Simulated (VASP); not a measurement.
Write the native input for VASP 6.6.1 that does the following.

| Item | Value |
| --- | --- |
| Task | single point |
| Functional | PBE |
| Potentials or basis | VASP PAW PBE potentials, release 64 (Ca_sv, Hf_pv, Te) |
| Cutoff | 500 eV |
| k mesh | 6 × 6 × 6 |
| Occupations | gaussian, width 0.1 eV |
| Spin | no spin polarisation |
| Dipole correction | no |
| Further INCAR settings | ALGO = Normal; EDIFF = 1e-06; NBANDS = 49 |

The structure of CaHfTe3 lies in POSCAR:

```
CaHfTe3
1.0
    7.6648255879      0.0000000000      0.0000000000
   -3.8324127940      6.6379336747      0.0000000000
    0.0000000000      0.0000000000      6.4532871239
Ca Hf Te
2 2 6
Direct
    0.3333333333      0.6666666667      0.7500000000
    0.6666666667      0.3333333333      0.2500000000
    0.0000000000      0.0000000000      0.5000000000
    0.0000000000      0.0000000000      0.0000000000
    0.1794692042      0.3589384083      0.2500000000
    0.8205307958      0.1794692042      0.7500000000
    0.8205307958      0.6410615917      0.7500000000
    0.1794692042      0.8205307958      0.2500000000
    0.6410615917      0.8205307958      0.2500000000
    0.3589384083      0.1794692042      0.7500000000
```

The input as run:

INCAR

```
SYSTEM = CaHfTe3
PREC = Accurate ; ENCUT = 500
EDIFF = 1E-6 ; ISMEAR = 0
SIGMA = 0.1 ; LREAL = .False.
LASPH = .True. ; NELM = 120
ALGO = Normal ; ISIF = 2
LWAVE = .False. ; LCHARG = .False.
GGA = PE ; NBANDS = 49
GGA_COMPAT = .False.
```

KPOINTS

```
regular mesh
0
Gamma
  6 6 6
  0 0 0
```

Potentials or basis: VASP PAW PBE potentials, release 64 (Ca_sv, Hf_pv, Te).

Command:

```sh
$ cat potpaw_PBE.64/Ca_sv/POTCAR potpaw_PBE.64/Hf_pv/POTCAR potpaw_PBE.64/Te/POTCAR > POTCAR
$ mpirun -np 1 vasp_std > vasp.out
```

It gave:

```
Pressure               : -0.1 GPa
Largest force          : 0.022 eV/Å
Band gap on the k mesh : zero (bands 38 and 39 overlap by 0.36 eV)
```

Caveat: spin-orbit coupling is left out, which moves the levels of the heavy elements.

Run time: 9.6 min on 1 thread of Oxide Virtual Turin-like Processor (shared host), peak memory 0.59 GiB.
